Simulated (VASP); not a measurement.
A run of VASP 6.6.1:

File POSCAR:

```
Si
1.0
    0.0523680843      2.7200446023      2.7200446023
    2.7200446023      0.0523680843      2.7200446023
    2.7200446023      2.7200446023      0.0523680843
Si
2
Direct
    0.0012681903      0.0012681903      0.0012681903
    0.2487318097      0.2487318097      0.2487318097
```

INCAR.step1

```
SYSTEM = Si
PREC = Accurate
ENCUT = 400
EDIFF = 1E-5
ISMEAR = 0
SIGMA = 0.01
LREAL = .False.
LASPH = .True.
NELM = 120
ALGO = Normal
ISIF = 2
LWAVE = .True.
LCHARG = .False.
NBANDS = 11
GGA = PE
GGA_COMPAT = .False.
```

File INCAR.step2:

```
SYSTEM = Si
PREC = Accurate
ENCUT = 400
EDIFF = 1E-6
ISMEAR = 0
SIGMA = 0.01
LREAL = .False.
LASPH = .True.
NELM = 120
ALGO = Normal
ISIF = 2
LWAVE = .False.
LCHARG = .False.
GGA = PE
LHFCALC = .True.
HFSCREEN = 0.2079
PRECFOCK = Normal
NBANDS = 11
ISTART = 1
GGA_COMPAT = .False.
```

KPOINTS

```
regular mesh
0
Gamma
  6 6 6
  0 0 0
```

Potentials or basis: VASP PAW PBE potentials, release 64 (Si).

Run with:

```sh
$ cat potpaw_PBE.64/Si/POTCAR > POTCAR
$ cp INCAR.step1 INCAR
$ mpirun -np 1 vasp_std > vasp.out
$ cp INCAR.step2 INCAR
$ mpirun -np 1 vasp_std > vasp.out
```

Hardware: 1 thread of Oxide Virtual Turin-like Processor, on a shared host.

Task: How long does it take, and how much memory?

Result: It took 8.4 min on 1 thread of Oxide Virtual Turin-like Processor (shared host), peak memory 0.21 GiB. Counts: k points 32.
